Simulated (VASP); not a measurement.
Write the native input for VASP 6.6.1 that does the following.

- Task: single point
- Functional: PBE
- Potentials or basis: VASP PAW PBE potentials, release 64 (Ra_sv, F)
- Cutoff: 520 eV
- k mesh: 8 × 8 × 8
- Occupations: fermi-dirac, width 0.02 eV
- Spin: no spin polarisation
- Dipole correction: no
- k mesh for the DOS: 12 × 12 × 12
- Occupations for the DOS: tetrahedron
- Further INCAR settings: ALGO = Normal; EDIFF = 1e-07

Crystal: RaF2.

```
Ra F
1.0
     0.00000    3.18400    3.18400
     3.18400    0.00000    3.18400
     3.18400    3.18400    0.00000
Ra F
1 2
Direct
  0.00000 0.00000 0.00000
  0.25000 0.25000 0.25000
  0.75000 0.75000 0.75000
```

One way to write it, as run:

POSCAR

```
RaF2
1.0
    0.0000000000      3.1840000000      3.1840000000
    3.1840000000      0.0000000000      3.1840000000
    3.1840000000      3.1840000000      0.0000000000
Ra F
1 2
Direct
    0.0000000000      0.0000000000      0.0000000000
    0.2500000000      0.2500000000      0.2500000000
    0.7500000000      0.7500000000      0.7500000000
```

INCAR.step1

```
PREC = Accurate
ENCUT = 520
EDIFF = 1E-7
ISMEAR = -1
SIGMA = 0.02
LREAL = False
LASPH = True
NELM = 100
ALGO = Normal
ISIF = 2
LWAVE = False
LCHARG = True
GGA = PE
NBANDS = 19
```

KPOINTS.step1

```
Automatic mesh
0
Gamma
  8 8 8
```

INCAR.step2

```
PREC = Accurate
ENCUT = 520
EDIFF = 1E-7
ISMEAR = -5
SIGMA = 0.02
LREAL = False
LASPH = True
NELM = 100
ALGO = Normal
ISIF = 2
LWAVE = False
LCHARG = False
GGA = PE
LORBIT = 11
NEDOS = 2001
ICHARG = 11
```

KPOINTS.step2

```
Automatic mesh
0
Gamma
  12 12 12
```

Potentials or basis: VASP PAW PBE potentials, release 64 (Ra_sv, F).

The run is started by

```bash
$ cat potpaw_PBE.64/Ra_sv/POTCAR potpaw_PBE.64/F/POTCAR > POTCAR
$ cp INCAR.step1 INCAR
$ cp KPOINTS.step1 KPOINTS
$ mpirun -np 1 vasp_std > vasp.out
$ cp INCAR.step2 INCAR
$ cp KPOINTS.step2 KPOINTS
$ mpirun -np 1 vasp_std > vasp.out
```

Results of the run:

- Valence electrons inside the program's atomic spheres: Ra 7.52; F 6.09

Run time: 100 s on 1 thread of AMD EPYC 7R13 Processor (Zen 3), with other jobs on the host, peak memory 0.23 GiB.
